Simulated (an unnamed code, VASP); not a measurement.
## Rb3Zn: VASP beside the unnamed code

INCAR

```
ALGO = Fast ; EDIFF = 1E-7
ENCUT = 520 ; GGA = PE
ISIF = 2 ; ISMEAR = -1
LASPH = T ; LCHARG = F
LREAL = F ; LWAVE = F
NBANDS = 28 ; NELM = 80
PREC = Accurate ; SIGMA = 0.05
```

KPOINTS

```
k-points
0
Gamma
  6 6 6
```

Contents of POSCAR:

```
Rb3Zn
1.0
   -3.1604812417      3.1604812417      6.3593741994
    3.1604812417     -3.1604812417      6.3593741994
    3.1604812417      3.1604812417     -6.3593741994
Rb Zn
3 1
Direct
    0.5000000000      0.5000000000      0.0000000000
    0.2500000000      0.7500000000      0.5000000000
    0.7500000000      0.2500000000      0.5000000000
    0.0000000000      0.0000000000      0.0000000000
```

The input input.yaml:

```yaml
crystal:
  lattice:
    - [-3.1604812417, 3.1604812417, 6.3593741994]
    - [3.1604812417, -3.1604812417, 6.3593741994]
    - [3.1604812417, 3.1604812417, -6.3593741994]
  atoms:
    - { symbol: Rb, position: [0.5, 0.5, 0.0] }
    - { symbol: Rb, position: [0.25, 0.75, 0.5] }
    - { symbol: Rb, position: [0.75, 0.25, 0.5] }
    - { symbol: Zn, position: [0.0, 0.0, 0.0] }
hamiltonian:
  xc: pbe
  pseudopotentials: { kind: paw }
kpoints:
  mp_grid: { grid: [6, 6, 6] }
scf:
  occupations: { method: fermi_dirac, width: 0.05 }
output:
  forces: true
  stress: true
  eigenvalues: true
  write_density: true
  write_potential: true
  elf: true
  volumetric_format: npy
```

Alike in both runs: task single point; functional PBE; k mesh 6 × 6 × 6; occupations fermi-dirac, width 0.05 eV; no spin polarisation.

|  | VASP | unnamed code |
| --- | --- | --- |
| version | VASP 6.6.1 | unnamed code |
| potentials or method | VASP PAW PBE potentials, release 64 (Rb_sv, Zn) | unnamed-code PAW |
| plane-wave cutoff (eV) | 520 | 420 |
| valence electrons in the cell | 39 | 39 |

```csv
,VASP,unnamed code,unnamed code less VASP
gap on the k mesh at the Fermi level (eV),none,none,-
pressure (GPa),0.0,0.0,0.00
"traceless stress, the component that is largest in VASP (GPa)",-0.06,-0.06,0.000
```

A gap of «none» marks a metal or a gap that the smearing closes. The functional is the same, so the differences come from potentials, cutoffs and numerics.

Run times:

|  | VASP | unnamed code |
| --- | --- | --- |
| wall time | not given | 17 s |
| run on | 1 core | 2 threads |
| processor | Intel Xeon 6975P-C (Granite Rapids) | Intel Xeon at 2.5 GHz (Skylake/Cascade Lake) |
| launch command | `mpirun -np 1 vasp_std > vasp.out` | `dft run input.yaml --threads 2 --pin off --max-ram 5120MiB --backend cpu --events-out ev --progress --plain --runs-dir out` |

Each run was timed once on a shared host, so it is rough. A time includes anything else that the run computed. The unnamed code was a development build.
